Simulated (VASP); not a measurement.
Si (a cell with a defect): single point with PBE+D3(BJ)

The system is Si (a cell with a defect).

```
Si
1.0
     0.00000    5.43000    5.43000
     5.43000    0.00000    5.43000
     5.43000    5.43000    0.00000
Si
17
Direct
  0.96131 0.96413 0.96731
  0.00776 0.26318 0.04745
  0.00345 0.81618 0.62566
  0.11011 0.09254 0.57295
  0.83192 0.65750 0.02541
  0.15079 0.45238 0.14503
  0.97341 0.46674 0.48033
  0.13150 0.44064 0.66507
  0.38339 0.08564 0.06396
  0.61631 0.11730 0.21014
  0.49631 0.94572 0.55297
  0.62814 0.02287 0.68847
  0.49391 0.51356 0.00883
  0.47702 0.67541 0.21866
  0.49135 0.39106 0.55653
  0.57446 0.60258 0.63556
  0.10832 0.89875 0.22562
```

| Quantity | Value |
| --- | --- |
| Program | VASP 6.6.1 |
| Task | single point |
| Functional | PBE |
| Dispersion | D3(BJ) |
| Potentials or basis | VASP PAW PBE potentials, release 64 (Si) |
| Cutoff | 400 eV |
| k mesh | 2 × 2 × 2 |
| Occupations | fermi-dirac, width 0.02 eV |
| Spin | no spin polarisation |

```json
{"Pressure": "-1.9 GPa", "Largest force": "3.545 eV/Å", "Band gap on the k mesh": "zero (bands 34 and 35 overlap by 0.17 eV)", "Dispersion energy per atom": "-0.332 eV"}
```

Forces on the atoms (eV/Å):
```
Si   0.504  0.723 -0.564
Si   0.261 -0.544  0.355
Si   0.093 -0.848 -0.105
Si  -0.115  1.521 -0.416
Si  -0.366  0.764  1.219
Si  -0.633 -0.607  0.967
Si   0.180 -1.625 -1.383
Si   1.228  1.907  0.525
Si  -0.088  0.277  0.396
Si  -1.747 -2.201  2.161
Si   0.976 -2.328 -1.641
Si   1.482  1.905  0.830
Si  -0.158  0.398 -1.279
Si  -0.447 -0.272 -0.301
Si   0.441 -0.829  0.814
Si  -1.555  1.938 -0.884
Si  -0.055 -0.179 -0.695
```

Stress tensor (GPa, compression positive):
```
-2.35  1.31  1.02
 1.31 -1.03 -0.77
 1.02 -0.77 -2.18
```

Levels at points of the mesh, in eV from the Fermi level:
| k point | band 30 | band 31 | band 32 | band 33 | band 34 | band 35 | band 36 | band 37 | band 38 | band 39 |
| --- | --- | --- | --- | --- | --- | --- | --- | --- | --- | --- |
| (0.00, 0.00, 0.00) | -0.99 | -0.85 | -0.73 | -0.62 | -0.33 | -0.08 | -0.01 | 0.09 | 0.30 | 0.54 |
| (0.50, 0.00, 0.00) | -1.59 | -1.11 | -0.89 | -0.82 | -0.34 | 0.14 | 0.28 | 0.51 | 0.70 | 0.82 |
| (0.00, 0.50, 0.00) | -1.52 | -1.00 | -0.75 | -0.64 | -0.34 | 0.11 | 0.52 | 0.78 | 1.17 | 1.19 |
| (0.00, 0.00, 0.50) | -1.66 | -1.41 | -0.74 | -0.58 | -0.19 | 0.05 | 0.34 | 0.47 | 0.82 | 0.94 |
| (0.50, 0.50, 0.50) | -1.43 | -1.01 | -0.78 | -0.69 | -0.31 | 0.38 | 0.49 | 0.79 | 0.88 | 1.22 |
| (0.50, 0.50, 0.00) | -1.61 | -1.16 | -1.07 | -0.35 | 0.01 | 0.30 | 0.60 | 0.86 | 1.19 | 1.29 |
| (0.00, 0.50, 0.50) | -1.53 | -1.28 | -1.17 | -0.75 | -0.05 | 0.35 | 0.64 | 0.91 | 1.24 | 1.25 |
| (0.50, 0.00, 0.50) | -1.62 | -1.46 | -1.01 | -0.23 | 0.09 | 0.25 | 0.57 | 0.61 | 1.18 | 1.48 |

Wall time 2.4 min on 1 thread of Intel Xeon 8481C (shared host), peak memory 0.34 GiB.

Caveat: the k points lie up to 0.50 Å⁻¹ apart; the atoms stand as in a frame of molecular dynamics.
